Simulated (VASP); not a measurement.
# BeGeSb2 (P-4m2) in VASP: notebook, part 2 of 2

VASP 6.6.1. The steps go on from the part before.

## Step 4: Single point, HSE06

POSCAR

```
BeGeSb2
1.0
    4.1745184527      0.0000000000      0.0000000000
    0.0000000000      4.1745184527      0.0000000000
    0.0000000000      0.0000000000      5.8346868276
Be Sb Ge
1 2 1
Direct
    0.0000000000      0.0000000000      0.0000000000
    0.0000000000      0.5000000000      0.2194401828
    0.5000000000      0.0000000000      0.7805598172
    0.5000000000      0.5000000000      0.5000000000
```

INCAR.step1

```
  PREC = Accurate
  ENCUT = 520
  EDIFF = 1E-5
  ISMEAR = -1
  SIGMA = 0.02
  LREAL = False
  LASPH = True
  NELM = 100
  ALGO = Normal
  ISIF = 2
  LWAVE = True
  LCHARG = False
  NBANDS = 21
  GGA = PE
```

INCAR.step2

```
  PREC = Accurate
  ENCUT = 520
  EDIFF = 1E-6
  ISMEAR = -1
  SIGMA = 0.02
  LREAL = False
  LASPH = True
  NELM = 100
  ALGO = Normal
  ISIF = 2
  LWAVE = False
  LCHARG = False
  GGA = PE
  LHFCALC = True
  HFSCREEN = 0.2079
  PRECFOCK = Normal
  NBANDS = 21
  ISTART = 1
```

KPOINTS

```
regular mesh
0
Gamma
  4 4 2
```

Potentials or basis: VASP PAW PBE potentials, release 64 (Be, Sb, Ge_d).

Command:

```bash
cat potpaw_PBE.64/Be/POTCAR potpaw_PBE.64/Sb/POTCAR potpaw_PBE.64/Ge_d/POTCAR > POTCAR
cp INCAR.step1 INCAR
mpirun -np 1 vasp_std > vasp.out
cp INCAR.step2 INCAR
mpirun -np 1 vasp_std > vasp.out
```

OUTCAR:

```text
PREC = Accurate
   ENCUT = 520
   EDIFF = 1E-6
   ISMEAR = -1
   LREAL = False
   LASPH = True
   NELM = 100
   ISIF = 2
   GGA = PE
   LHFCALC = True
   HFSCREEN = 0.2079
   PRECFOCK = Normal
   ISTART = 1

 ion  position               nearest neighbor table
   1  0.000  0.000  0.000-   2 2.45   3 2.45   2 2.45   3 2.45
   2  0.000  0.500  0.219-   1 2.45   1 2.45   4 2.65   4 2.65
   3  0.500  0.000  0.781-   1 2.45   1 2.45   4 2.65   4 2.65
   4  0.500  0.500  0.500-   2 2.65   3 2.65   3 2.65   2 2.65

  LATTYP: Found a simple tetragonal cell.
 ALAT       =     4.1745184527
 C/A-ratio  =     1.3976909897

  Lattice vectors:

 A1 = (   4.1745184527,   0.0000000000,   0.0000000000)
 A2 = (   0.0000000000,   4.1745184527,   0.0000000000)
 A3 = (   0.0000000000,   0.0000000000,   5.8346868276)

Analysis of symmetry for initial positions (statically):
=====================================================================
 Subroutine PRICEL returns:
 Original cell was already a primitive cell.
[... 165 lines left out ...]
  free energy    TOTEN  =       -19.30177649 eV

  energy without entropy =      -19.29967840  energy(sigma->0) =      -19.30072744

 E-fermi :   5.0450     XC(G=0):  -7.6348

 val. band max:        4.9112432924   @ k =   0.5000   0.5000   0.0000
 cond. band min:       5.0475851335   @ k =   0.0000   0.0000   0.0000
 fundamental gap:      0.1363418411
 Fermi energy:         5.0450360159

 k-point     1 :       0.0000    0.0000    0.0000
  band No.  band energies     occupation
      1     -23.1040      2.00000
      2     -23.1040      2.00000
      3     -23.1014      2.00000
      4     -23.0886      2.00000
      5     -23.0808      2.00000
      6      -8.2416      2.00000
[... 277 lines left out ...]
     20      11.0057      0.00000
     21      12.2416      0.00000

------------------------ aborting loop because EDIFF is reached ----------------------------------------

  FORCE on cell =-STRESS in cart. coord.  units (eV):
  Direction    XX          YY          ZZ          XY          YZ          ZX
  --------------------------------------------------------------------------------------
  -------------------------------------------------------------------------------------
  Total       -0.5759763     -0.5759763     -0.8907856      0.0000000     -0.0000000      0.0000000
  in kB       -9.0757994     -9.0757994    -14.0363265      0.0000000     -0.0000000      0.0000000
  external PRESSURE =     -10.7293085 kB  Pullay stress =       0.0000000 kB

 VOLUME and BASIS-vectors are now :
 -----------------------------------------------------------------------------
  energy-cutoff  :      520.00
  volume of cell :      101.68
      direct lattice vectors                 reciprocal lattice vectors
     4.174518453  0.000000000  0.000000000     0.239548588  0.000000000  0.000000000
     0.000000000  4.174518453  0.000000000     0.000000000  0.239548588  0.000000000
     0.000000000  0.000000000  5.834686828     0.000000000  0.000000000  0.171388804

 POSITION                                       TOTAL-FORCE (eV/Angst)
 -----------------------------------------------------------------------------------
      0.00000      0.00000      0.00000        -0.000000      0.000000      0.000000
      0.00000      2.08726      1.28036         0.000000      0.000000     -0.092136
      2.08726      0.00000      4.55432        -0.000000      0.000000      0.092136
      2.08726      2.08726      2.91734        -0.000000     -0.000000      0.000000
 -----------------------------------------------------------------------------------
    total drift:                               -0.000000      0.000003      0.000018

  FREE ENERGIE OF THE ION-ELECTRON SYSTEM (eV)
  ---------------------------------------------------
  free  energy   TOTEN  =       -19.3017764873 eV

  energy  without entropy=      -19.2996784026  energy(sigma->0) =      -19.30072744
```

OSZICAR.step1:

```text
N       E                     dE             d eps       ncg     rms          rms(c)
DAV:   1     0.175751101965E+03    0.17575E+03   -0.11528E+04   574   0.174E+03
DAV:   2     0.679107265409E+01   -0.16896E+03   -0.16287E+03   583   0.478E+02
DAV:   3    -0.157367002477E+02   -0.22528E+02   -0.22359E+02   599   0.110E+02
DAV:   4    -0.166476795970E+02   -0.91098E+00   -0.90938E+00   603   0.246E+01
DAV:   5    -0.166682082097E+02   -0.20529E-01   -0.20527E-01   611   0.411E+00    0.502E+00
DAV:   6    -0.163311252298E+02    0.33708E+00   -0.42533E-01   570   0.323E+00    0.287E+00
DAV:   7    -0.162759685145E+02    0.55157E-01   -0.27478E-01   577   0.213E+00    0.850E-01
DAV:   8    -0.162751250823E+02    0.84343E-03   -0.25098E-02   575   0.896E-01    0.127E-01
DAV:   9    -0.162757259359E+02   -0.60085E-03   -0.28582E-03   587   0.327E-01    0.541E-02
DAV:  10    -0.162759792698E+02   -0.25333E-03   -0.41868E-04   554   0.983E-02    0.275E-02
DAV:  11    -0.162760575607E+02   -0.78291E-04   -0.91842E-05   582   0.685E-02    0.640E-03
DAV:  12    -0.162760615132E+02   -0.39526E-05   -0.12480E-05   473   0.212E-02
   1 F= -.16276062E+02 E0= -.16274479E+02  d E =-.316488E-02
```

It took 27 min on 1 thread of Intel Xeon 8259CL, shared host; peak memory 0.36 GiB.

What came out:

```yaml
Free_energy: -19.3018 eV
Pressure: -1.1 GPa
Largest_force: 0.092 eV/Å
Band_gap_on_the_k_mesh: zero (bands 13 and 14 overlap by 0.14 eV)
```

Forces in eV/Å, atoms in the order of the input:
```
Be   0.000  0.000  0.000
Sb   0.000  0.000 -0.092
Sb   0.000  0.000  0.092
Ge   0.000  0.000  0.000
```

Levels at points of the mesh, in eV from the Fermi level:
```csv
k point,band 10,band 11,band 12,band 13,band 14,band 15,band 16,band 17
"(0.00, 0.00, 0.00)",-3.25,-0.32,0.00,0.00,0.48,1.93,3.03,3.03
"(0.50, 0.00, 0.00)",-4.30,-3.44,-1.97,-1.24,2.10,3.78,4.47,4.63
"(0.50, 0.50, 0.00)",-3.74,-3.14,-3.14,-2.29,-0.13,1.55,1.55,3.13
"(0.00, 0.00, 0.50)",-2.33,-2.33,-1.90,-1.90,1.47,1.60,3.90,4.30
"(0.50, 0.00, 0.50)",-1.85,-1.79,-1.16,-0.95,0.07,3.09,3.49,4.22
"(0.50, 0.50, 0.50)",-4.85,-3.85,-3.85,-3.22,3.66,4.43,4.62,4.62
```

Caveat: the k points lie up to 0.54 Å⁻¹ apart; the PAW data sets were made with another functional, which shifts forces and pressure a little; spin-orbit coupling is left out, which moves the levels of the heavy elements.

## Step 5: Overview

| level | k mesh | smearing | grid for exact exchange (PRECFOCK) | share of exact exchange | screening parameter | gap on the mesh (eV) | pressure (GPa) | largest force (eV/Å) |
| --- | --- | --- | --- | --- | --- | --- | --- | --- |
| r2SCAN | 4 × 4 × 4 | methfessel-paxton 0.05 eV | - | - | - | none | 0.3 | 0.05 |
| r2SCAN | 4 × 4 × 4 | methfessel-paxton 0.001 eV | - | - | - | none | 0.3 | 0.05 |
| HSE06 | 4 × 4 × 2 | fermi-dirac 0.02 eV | Normal | 0.25 | 0.2079 1/Å | none | -1.1 | 0.09 |

Alike in all rows: task single point; potentials or basis VASP PAW PBE potentials, release 64 (Be, Sb, Ge_d); no spin polarisation; cell as given; cutoff (eV) 520.

Caveats: all runs use coarse meshes; the PAW data sets were made with another functional, which shifts forces and pressure a little; spin-orbit coupling is left out, which moves the levels of the heavy elements; semilocal functionals underestimate gaps, and a narrow one can read as zero (at least some runs).

Absolute energies hang on the potentials; compare differences alone.

The gap in the log of VASP goes by the Fermi energy; the results here count the filled bands.